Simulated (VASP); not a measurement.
Set up this calculation in VASP 6.6.1, as the native input.

```yaml
Task: single point
Functional: PBE
Dispersion: D3(BJ)
Potentials_or_basis: VASP PAW PBE potentials, release 64 (C, N, H)
Cutoff: 520 eV
k_mesh: 1 × 1 × 1
Occupations: fermi-dirac, width 0.05 eV
Spin: no spin polarisation
Dipole_correction: no
Further_INCAR_settings: LREAL = Auto; ALGO = Normal; EDIFF = 1e-06; NBANDS = 72
```

The structure of H3C2N lies in POSCAR:

```
H3C2N
1.0
    8.0517480000      0.0000000000      0.0000000000
    0.0000000000      8.0517480000      0.0000000000
    0.0000000000      0.0000000000      8.0517480000
C N H
12 6 18
Direct
    0.6793183294      0.3749123793      0.2734437292
    0.5936723305      0.4150899904      0.1266308881
    0.1874748191      0.6285591650      0.8931725136
    0.0823423684      0.6514858637      1.0400350334
    0.3870215511      0.0886639771     -0.0161579821
    0.4754495546      0.0304157557      0.1158506203
    0.9168195527      0.2788587025      0.8314592061
    1.0026145875      0.3210855581      0.6844103914
    0.8022729971      0.8990842734      0.5346168310
    0.7785514400      0.8734128291      0.7076724209
    0.3212842727      0.5961065846      0.4621853540
    0.4023722551      0.7158321398      0.5668334379
    0.5200734052      0.4888379517      0.0277206887
   -0.0086192464      0.6711213515      1.1592389628
    0.5224331412     -0.0099978290      0.2427795803
    1.0572859459      0.3392927846      0.5477940939
    0.7652127215      0.8380416277      0.8448724426
    0.4540380548      0.8240074081      0.6470768832
    0.7075606440      0.2481448749      0.2965567228
    0.8001740740      0.4427610005      0.2781011030
    0.5988513302      0.4207285176      0.3740305832
    0.2861117859      0.7252835037      0.8873476915
    0.2441333236      0.5030957253      0.8788278024
    0.1287794899      0.6564785684      0.7726396802
    0.4588941432      0.1979942740     -0.0652280722
    0.3640700131      0.0048188294     -0.1238488835
    0.2724377365      0.1504518025      0.0190269243
    1.0104638148      0.2817897430      0.9387154193
    0.8076134524      0.3604186321      0.8667558895
    0.8827648357      0.1443413281      0.8333842540
    0.8890988640      1.0075203546      0.5149068252
    0.8685939997      0.7718448218      0.4889994073
    0.6931289951      0.9061262225      0.4643215361
    0.3825628919      0.5553949279      0.3496632036
    0.2862484022      0.4839942830      0.5284566780
    0.2064272255      0.6739281955      0.4322415456
```

One way to write it, as run:

INCAR

```
SYSTEM = H3C2N
ALGO = Normal ; EDIFF = 1E-6
ENCUT = 520 ; GGA = PE
ISIF = 2 ; ISMEAR = -1
IVDW = 12 ; LASPH = .TRUE.
LCHARG = .FALSE. ; LREAL = Auto
LWAVE = .FALSE. ; NBANDS = 72
NELM = 60 ; PREC = Accurate
SIGMA = 0.05
```

KPOINTS

```
k-points
0
G
  1 1 1
  0 0 0
```

Potentials or basis: VASP PAW PBE potentials, release 64 (C, N, H).

Run with:

```console
$ cat potpaw_PBE.64/C/POTCAR potpaw_PBE.64/N/POTCAR potpaw_PBE.64/H/POTCAR > POTCAR
$ mpirun -np 1 vasp_gam > vasp.out
```

It gave:

The pressure is 0.5 GPa and the largest force is 5.002 eV/Å. The band gap on the k mesh is 5.65 eV. The dispersion energy per atom is -0.045 eV.

Caveat: the k points lie up to 0.78 Å⁻¹ apart.

It took 100 s on 1 thread of Intel(R) Xeon(R) Platinum 8259CL CPU @ 2.50GHz (Skylake/Cascade Lake), on a shared host, peak memory 0.47 GiB.
